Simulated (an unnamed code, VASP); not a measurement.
## One calculation of TiS2, two programs

```
CELL_PARAMETERS angstrom
3.41060 0.00000 0.00000
-1.70530 2.95367 0.00000
0.00000 0.00000 5.73872
ATOMIC_POSITIONS crystal
Ti 0.00000 0.00000 0.00000
S 0.33333 0.66667 0.24491
S 0.66667 0.33333 0.75509
```

Alike in both runs: task single point; functional PBE0; k mesh 6 × 6 × 4; no spin polarisation.

```csv
,VASP,unnamed code
version,VASP 6.6.1,unnamed code
potentials or method,"VASP PAW PBE potentials, release 64 (Ti_sv, S)","plane waves, PAW"
plane-wave cutoff (eV),400,420
occupations,"gaussian, width 0.01 eV",fixed
valence electrons in the cell,24,24
```

```tsv
	VASP	unnamed code	unnamed code less VASP
gap on the k mesh at the Fermi level (eV)	1.27	1.25	-0.017
pressure (GPa)	-0.6	-0.1	+0.45
traceless stress, the component that is largest in VASP (GPa)	0.29	0.23	-0.062
rms of the force components (eV/Å)	0.114	0.117	+0.0026
```

Atom by atom the forces differ by 0.003 eV/Å (rms over components). The unnamed code's warnings: metallic iterate, metallic semilocal start, stress exchange threshold loose, stress scf threshold loose.

Cost of the runs:

|  | VASP | unnamed code |
| --- | --- | --- |
| wall time | not given | 49 s |
| run on | 1 core | 4 threads |
| processor | Intel Xeon Platinum 8259CL (Skylake/Cascade Lake) | Intel Xeon Platinum 8259CL (Skylake/Cascade Lake) |
| launch command | `mpirun -np 1 vasp_std > vasp.out` | `dft run input.yaml --threads 4 --pin off --max-ram 7372MiB --backend cpu --events-out ev --progress --plain --runs-dir out` |

Each run was timed once on a host shared with other jobs, which can slow it. A run may also have computed things that aren't shown. The unnamed code was a development build. These times show the scale of the cost.
